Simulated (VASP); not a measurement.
Write the native input for VASP 6.6.1 that does the following.

| Property | Result |
| --- | --- |
| Task | single point |
| Functional | r2SCAN |
| Potentials or basis | VASP PAW PBE potentials, release 64 (Na_pv, I) |
| Cutoff | 520 eV |
| k mesh | 6 × 6 × 4 |
| Occupations | gaussian, width 0.01 eV |
| Spin | no spin polarisation |
| Dipole correction | no |
| Further INCAR settings | ALGO = Normal; EDIFF = 1e-06; NBANDS = 22 |

Crystal: NaI.

```
Na I
1.0
     5.14567    0.00000    0.00000
    -2.57283    4.45628    0.00000
     0.00000    0.00000    6.62063
Na I
2 2
Direct
  0.33333 0.66667 0.93745
  0.66667 0.33333 0.43745
  0.33333 0.66667 0.43755
  0.66667 0.33333 0.93755
```

This cell differs from its parent crystal: epitaxial xy strain -5.0%.

The input as run:

POSCAR

```
NaI
1.0
    5.1456666613      0.0000000000      0.0000000000
   -2.5728333307      4.4562780481      0.0000000000
    0.0000000000      0.0000000000      6.6206282234
Na I
2 2
Direct
    0.3333333333      0.6666666667     -0.0625515885
    0.6666666667      0.3333333333      0.4374484115
    0.3333333333      0.6666666667      0.4375515885
    0.6666666667      0.3333333333      0.9375515885
```

INCAR.step1

```
SYSTEM = NaI
PREC = Accurate ; ENCUT = 520
ISMEAR = 0 ; SIGMA = 0.01
LREAL = .False. ; LASPH = .True.
NELM = 60 ; NBANDS = 22
GGA = PE ; ALGO = Normal
EDIFF = 1E-4 ; LWAVE = .True.
LCHARG = .False.
```

INCAR.step2

```
SYSTEM = NaI
PREC = Accurate ; ENCUT = 520
EDIFF = 1E-6 ; ISMEAR = 0
SIGMA = 0.01 ; LREAL = .False.
LASPH = .True. ; NELM = 60
ALGO = Normal ; ISIF = 2
LWAVE = .False. ; LCHARG = .False.
METAGGA = R2SCAN ; LMIXTAU = .True.
NBANDS = 22 ; ISTART = 1
```

KPOINTS

```
Automatic mesh
0
Gamma
  6 6 4
  0 0 0
```

Potentials or basis: VASP PAW PBE potentials, release 64 (Na_pv, I).

Run with:

```sh
$ cat potpaw_PBE.64/Na_pv/POTCAR potpaw_PBE.64/I/POTCAR > POTCAR
$ cp INCAR.step1 INCAR
$ mpirun -np 1 vasp_std > vasp.out
$ cp INCAR.step2 INCAR
$ mpirun -np 1 vasp_std > vasp.out
```

Results of the run:

The pressure is 1.3 GPa and the largest force is 0.010 eV/Å. The band gap on the k mesh is 4.24 eV.

Caveat: the cell differs from its parent crystal (epitaxial xy strain -5.0%); the structure was generated, so it needn't be the stable form of NaI; the PAW data sets were made with another functional, which shifts forces and pressure a little; spin-orbit coupling is left out, which moves the levels of the heavy elements.

Wall time 6.9 min on 1 thread of Intel Xeon 8259CL (shared host), peak memory 0.33 GiB.
